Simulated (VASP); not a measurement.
# InSb in VASP: a series of runs

Aim: see how the results for InSb move with the level of theory and the settings. Levels: PBE, r2SCAN, HSE06. Tasks: single point.

All numbers are computed with VASP 6.6.1; they aren't measurements. Logs are shortened: lines on timing, memory, paths and dates and some standing lists are left out, and cuts for length are marked.

## 1. The cell of the first run

Symmetry: F-43m, No. 216, cubic system. Conventional cell: a = 6.559 Å, b = 6.559 Å, c = 6.559 Å, α = 90.00°, β = 90.00°, γ = 90.00°. In (site symmetry -43m) has 4 Sb at 2.84 Å within 3.7 Å. Within 3.7 Å of Sb (site symmetry -43m) lie 4 In at 2.84 Å.

## 2. Single point, PBE

Contents of INCAR:

```
SYSTEM = InSb
PREC     = Accurate       ! precision mode
ENCUT    = 520            ! plane-wave cutoff, eV
EDIFF    = 1E-7           ! SCF threshold, eV
ISMEAR   = -1             ! smearing method
SIGMA    = 0.02           ! smearing width, eV
LREAL    = .False.        ! projectors in reciprocal space
LASPH    = .True.         ! aspherical terms in the spheres
NELM     = 100            ! most SCF steps
ALGO     = Normal         ! electronic algorithm
ISIF     = 2              ! what is computed and relaxed
LWAVE    = .False.        ! write WAVECAR
LCHARG   = .False.        ! write CHGCAR
GGA      = PE             ! functional
NBANDS   = 16             ! bands
```

Contents of KPOINTS:

```
regular mesh
0
Gamma
  6 6 6
  0 0 0
```

Contents of POSCAR:

```
InSb
1.0
    0.0000000000      3.2795130034      3.2795130034
    3.2795130034      0.0000000000      3.2795130034
    3.2795130034      3.2795130034      0.0000000000
In Sb
1 1
Direct
    0.0000000000      0.0000000000      0.0000000000
    0.2500000000      0.2500000000      0.2500000000
```

Potentials or basis: VASP PAW PBE potentials, release 64 (In_d, Sb).

On the command line:

```
$ cat potpaw_PBE.64/In_d/POTCAR potpaw_PBE.64/Sb/POTCAR > POTCAR
$ mpirun -np 1 vasp_std > vasp.out
```

OUTCAR:

```text
SYSTEM = InSb
   PREC = Accurate
   ENCUT = 520
   EDIFF = 1E-7
   ISMEAR = -1
   LREAL = .False.
   LASPH = .True.
   NELM = 100
   ISIF = 2
   GGA = PE

 ion  position               nearest neighbor table
   1  0.000  0.000  0.000-   2 2.84   2 2.84   2 2.84   2 2.84
   2  0.250  0.250  0.250-   1 2.84   1 2.84   1 2.84   1 2.84

  LATTYP: Found a face centered cubic cell.
 ALAT       =     6.5590260068

  Lattice vectors:

 A1 = (   0.0000000000,   3.2795130034,   3.2795130034)
 A2 = (   3.2795130034,   0.0000000000,   3.2795130034)
 A3 = (   3.2795130034,   3.2795130034,   0.0000000000)

Analysis of symmetry for initial positions (statically):
=====================================================================
 Subroutine PRICEL returns:
 Original cell was already a primitive cell.

 Routine SETGRP: Setting up the symmetry group for a
 face centered cubic supercell.

 Subroutine GETGRP returns: Found 24 space group operations
 (whereof 24 operations were pure point group operations)
 out of a pool of 48 trial point group operations.

The static configuration has the point symmetry T_d .

Analysis of symmetry for dynamics (positions and initial velocities):
=====================================================================
 Subroutine PRICEL returns:
 Original cell was already a primitive cell.

 Routine SETGRP: Setting up the symmetry group for a
 face centered cubic supercell.

 Subroutine GETGRP returns: Found 24 space group operations
 (whereof 24 operations were pure point group operations)
 out of a pool of 48 trial point group operations.

The dynamic configuration has the point symmetry T_d .

 Subroutine INISYM returns: Found 24 space group operations
 (whereof 24 operations are pure point group operations),
 and found     1 'primitive' translations

----------------------------------------------------------------------------------------

                                     Primitive cell

  volume of cell :      70.5437

  direct lattice vectors                    reciprocal lattice vectors
     0.000000000  3.279513003  3.279513003    -0.152461661  0.152461661  0.152461661
     3.279513003  0.000000000  3.279513003     0.152461661 -0.152461661  0.152461661
     3.279513003  3.279513003  0.000000000     0.152461661  0.152461661 -0.152461661
[... 70 lines left out ...]
   LNONCOLLINEAR =      F non collinear calculations
   LSORBIT =      F    spin-orbit coupling
   LASPH  =      T    aspherical Exc in radial PAW
   ENCUT  =  520.0 eV  38.22 Ry    6.18 a.u.   8.62  8.62  8.62*2*pi/ulx,y,z
   NELM   =    100;   NELMIN=  2; NELMDL= -5     # of ELM steps
   EDIFF  = 0.1E-06   stopping-criterion for ELM
   LREAL  =      F    real-space projection
   EDIFFG = 0.1E-05   stopping-criterion for IOM
   NSW    =      0    number of steps for IOM
   IBRION =     -1    ionic relax: 0-MD 1-quasi-New 2-CG
   NFREE  =      0    steps in history (QN), initial steepest desc. (CG)
   ISIF   =      2    stress and relaxation
   ISYM   =      2    0-nonsym 1-usesym 2-fastsym
   POTIM  = 0.5000    time-step for ionic-motion
   TEBEG  =    0.0;   TEEND  =   0.0 temperature during run
   PSTRESS=    0.0 pullay stress
   NELECT =      18.0000    total number of electrons
   NUPDOWN=      -1.0000    fix difference up-down
   EMIN   =  10.00;   EMAX   =-10.00  energy-range for DOS
   EFERMI =   0.00;   METHOD = LEGACY
   ISMEAR =    -1;   SIGMA  =   0.02  broadening in eV -4-tet -1-fermi 0-gaus
   EFERMI_NEDOS =   21; number of points for ismear=-14 and -15
   IALGO  =     38    algorithm
   IMIX   =      4    mixing-type and parameters
     AMIX     =   0.40;   BMIX     =  1.00
     AMIX_MAG =   1.60;   BMIX_MAG =  1.00
  volume/ion in A,a.u.               =      35.27       238.03
  Fermi-wavevector in a.u.,A,eV,Ry     =   1.038356  1.962208 14.669575  1.078183
  Thomas-Fermi vector in A             =   2.172837
   LORBIT       =      0    0 simple, 1 ext, 2 COOP (PROOUT), +10 PAW based schemes
   GGA     = PE    functional components
   LHFCALC =     F    Hartree Fock is set to
   AEXX    =    0.0000 exact exchange contribution
   IVDW    =     0    specifies the selected vdW correction
   LEPSILON=     F    determine dielectric tensor
   LRPA    =     F    only Hartree local field effects (RPA)
 non-spin polarized calculation
  energy-cutoff  :      520.00
  volume of cell :       70.54
 maximum number of plane-waves:      1917
 NGX is ok and might be reduce to    36
   NGX = 17   NGY = 17   NGZ = 17

 number of electron      18.0000000 magnetization

 Free energy of the ion-electron system (eV)
  ---------------------------------------------------
  ext. energy  EPLUGINS =         0.00000000
  ---------------------------------------------------
  free energy    TOTEN  =        -6.92111420 eV

  energy without entropy =       -6.92076058  energy(sigma->0) =       -6.92093739

 E-fermi :   4.7445     XC(G=0):  -8.5242

 val. band max:        4.7306617822   @ k =   0.0000   0.0000   0.0000
 cond. band min:       5.2033055579   @ k =   0.5000   0.0000   0.0000
 fundamental gap:      0.4726437757
 Fermi energy:         4.7445246051

 k-point     1 :       0.0000    0.0000    0.0000
  band No.  band energies     occupation
      1      -9.8067      2.00000
      2      -9.8067      2.00000
      3      -9.8067      2.00000
      4      -9.7318      2.00000
      5      -9.7318      2.00000
      6      -5.7584      2.00000
[... 281 lines left out ...]
      3      -9.7702      2.00000
      4      -9.7424      2.00000
      5      -9.7275      2.00000
      6      -3.8924      2.00000
[... 8 lines left out ...]
     15      14.3329      0.00000
     16      15.0730      0.00000

------------------------ aborting loop because EDIFF is reached ----------------------------------------

  FORCE on cell =-STRESS in cart. coord.  units (eV):
  Direction    XX          YY          ZZ          XY          YZ          ZX
  --------------------------------------------------------------------------------------
  -------------------------------------------------------------------------------------
  Total        0.6293027      0.6293027      0.6293027      0.0000000      0.0000000      0.0000000
  in kB       14.2926291     14.2926291     14.2926291      0.0000000      0.0000000      0.0000000
  external PRESSURE =      14.2926291 kB  Pullay stress =       0.0000000 kB

 VOLUME and BASIS-vectors are now :
 -----------------------------------------------------------------------------
  energy-cutoff  :      520.00
  volume of cell :       70.54
      direct lattice vectors                 reciprocal lattice vectors
     0.000000000  3.279513003  3.279513003    -0.152461661  0.152461661  0.152461661
     3.279513003  0.000000000  3.279513003     0.152461661 -0.152461661  0.152461661
     3.279513003  3.279513003  0.000000000     0.152461661  0.152461661 -0.152461661

 POSITION                                       TOTAL-FORCE (eV/Angst)
 -----------------------------------------------------------------------------------
      0.00000      0.00000      0.00000        -0.000000     -0.000000     -0.000000
      1.63976      1.63976      1.63976         0.000000      0.000000      0.000000
 -----------------------------------------------------------------------------------
    total drift:                               -0.000000     -0.000000     -0.000000

  FREE ENERGIE OF THE ION-ELECTRON SYSTEM (eV)
  ---------------------------------------------------
  free  energy   TOTEN  =        -6.9211142027 eV

  energy  without entropy=       -6.9207605801  energy(sigma->0) =       -6.92093739
```

Run time: 23 s. Hardware: 1 thread of Intel Xeon 8259CL, shared host; peak memory 0.21 GiB.

What came out:

* Free energy: -6.9211 eV
* Pressure: 1.4 GPa
* Band gap on the k mesh: zero (filled and empty bands touch)

Levels at points of the mesh, in eV from the Fermi level:
```
           k point  band 7  band 8  band 9  band 10  band 11  band 12
(0.00, 0.00, 0.00)   -0.41   -0.01   -0.01    -0.01     2.95     2.95
(0.50, 0.00, 0.00)   -5.47   -0.97   -0.97     0.46     3.79     3.79
(0.50, 0.50, 0.00)   -5.78   -2.16   -2.16     1.33     1.39     7.92
```

Caveat: semilocal functionals underestimate gaps, and a narrow one can read as zero; spin-orbit coupling is left out, which moves the levels of the heavy elements.

## 3. Single point, PBE (strain +2.5%)

Contents of INCAR:

```
ALGO     = Normal         # electronic algorithm
EDIFF    = 1E-6           # SCF threshold, eV
ENCUT    = 520            # plane-wave cutoff, eV
GGA      = PE             # functional
ISIF     = 2              # what is computed and relaxed
ISMEAR   = -1             # smearing method
LASPH    = T              # aspherical terms in the spheres
LCHARG   = T              # write CHGCAR
LELF     = T              # ELF
LREAL    = F              # projectors in reciprocal space
LVHAR    = T            
LWAVE    = F              # write WAVECAR
NBANDS   = 16             # bands
NELM     = 80             # most SCF steps
PREC     = Accurate       # precision mode
SIGMA    = 0.02           # smearing width, eV
```

Contents of KPOINTS:

```
k-points
0
Gamma
  6 6 6
```

Contents of POSCAR:

```
InSb
1.0
    0.0000000000      3.3615008285      3.3615008285
    3.3615008285      0.0000000000      3.3615008285
    3.3615008285      3.3615008285      0.0000000000
In Sb
1 1
Direct
    0.0000000000      0.0000000000      0.0000000000
    0.2500000000      0.2500000000      0.2500000000
```

Potentials or basis: VASP PAW PBE potentials, release 64 (In_d, Sb).

On the command line:

```
$ cat potpaw_PBE.64/In_d/POTCAR potpaw_PBE.64/Sb/POTCAR > POTCAR
$ mpirun -np 1 vasp_std > vasp.out
```

OUTCAR:

```text
EDIFF = 1E-6
   ENCUT = 520
   GGA = PE
   ISIF = 2
   ISMEAR = -1
   LASPH = T
   LREAL = F
   NELM = 80
   PREC = Accurate

 ion  position               nearest neighbor table
   1  0.000  0.000  0.000-   2 2.91   2 2.91   2 2.91   2 2.91
   2  0.250  0.250  0.250-   1 2.91   1 2.91   1 2.91   1 2.91

  LATTYP: Found a face centered cubic cell.
 ALAT       =     6.7230016570

  Lattice vectors:
[... 477 lines left out ...]
     15      13.2496      0.00000
     16      14.0559      0.00000

------------------------ aborting loop because EDIFF is reached ----------------------------------------

  FORCE on cell =-STRESS in cart. coord.  units (eV):
  Direction    XX          YY          ZZ          XY          YZ          ZX
  --------------------------------------------------------------------------------------
  -------------------------------------------------------------------------------------
  Total       -0.6118415     -0.6118415     -0.6118415     -0.0000000      0.0000000      0.0000000
  in kB      -12.9038653    -12.9038653    -12.9038653     -0.0000000      0.0000000      0.0000000
  external PRESSURE =     -12.9038653 kB  Pullay stress =       0.0000000 kB

 VOLUME and BASIS-vectors are now :
 -----------------------------------------------------------------------------
  energy-cutoff  :      520.00
  volume of cell :       75.97
      direct lattice vectors                 reciprocal lattice vectors
     0.000000000  3.361500829  3.361500829    -0.148743084  0.148743084  0.148743084
     3.361500829  0.000000000  3.361500829     0.148743084 -0.148743084  0.148743084
     3.361500829  3.361500829  0.000000000     0.148743084  0.148743084 -0.148743084

 POSITION                                       TOTAL-FORCE (eV/Angst)
 -----------------------------------------------------------------------------------
      0.00000      0.00000      0.00000        -0.000000     -0.000000     -0.000000
      1.68075      1.68075      1.68075         0.000000      0.000000      0.000000
 -----------------------------------------------------------------------------------
    total drift:                               -0.000000     -0.000000     -0.000000

  FREE ENERGIE OF THE ION-ELECTRON SYSTEM (eV)
  ---------------------------------------------------
  free  energy   TOTEN  =        -6.9209031145 eV

  energy  without entropy=       -6.9205494730  energy(sigma->0) =       -6.92072629
```

stdout:

```text
POSCAR found type information on POSCAR InSb
 POSCAR found :  2 types and       2 ions
 scaLAPACK will be used
 LDA part: xc-table for (Slater+PW92), standard interpolation
 POSCAR, INCAR and KPOINTS ok, starting setup
 FFT: planning ... GRIDC
 FFT: planning ... GRID_SOFT
 FFT: planning ... GRID
 WAVECAR not read
 entering main loop
```

Wall time 27 s (1 thread of Intel Xeon 8259CL, shared host); peak memory 0.21 GiB.

What came out:

| Item | Value |
| --- | --- |
| Free energy | -6.9209 eV |
| Pressure | -1.3 GPa |
| Band gap on the k mesh | zero (filled and empty bands touch) |

Levels at points of the mesh, in eV from the Fermi level:
| k point | band 6 | band 7 | band 8 | band 9 | band 10 | band 11 | band 12 | band 13 |
| --- | --- | --- | --- | --- | --- | --- | --- | --- |
| (0.00, 0.00, 0.00) | -10.08 | -0.82 | -0.01 | -0.01 | -0.01 | 2.94 | 2.94 | 2.94 |
| (0.50, 0.00, 0.00) | -8.98 | -5.16 | -0.86 | -0.86 | 0.34 | 3.76 | 3.76 | 6.10 |
| (0.50, 0.50, 0.00) | -8.49 | -5.49 | -1.94 | -1.94 | 1.35 | 1.51 | 7.48 | 7.48 |

Caveat: the cell differs from its parent crystal (strain +2.5%); semilocal functionals underestimate gaps, and a narrow one can read as zero; spin-orbit coupling is left out, which moves the levels of the heavy elements.

(Continued in part 2 of 2.)

The gap in the log of VASP goes by the Fermi energy; the results here count the filled bands.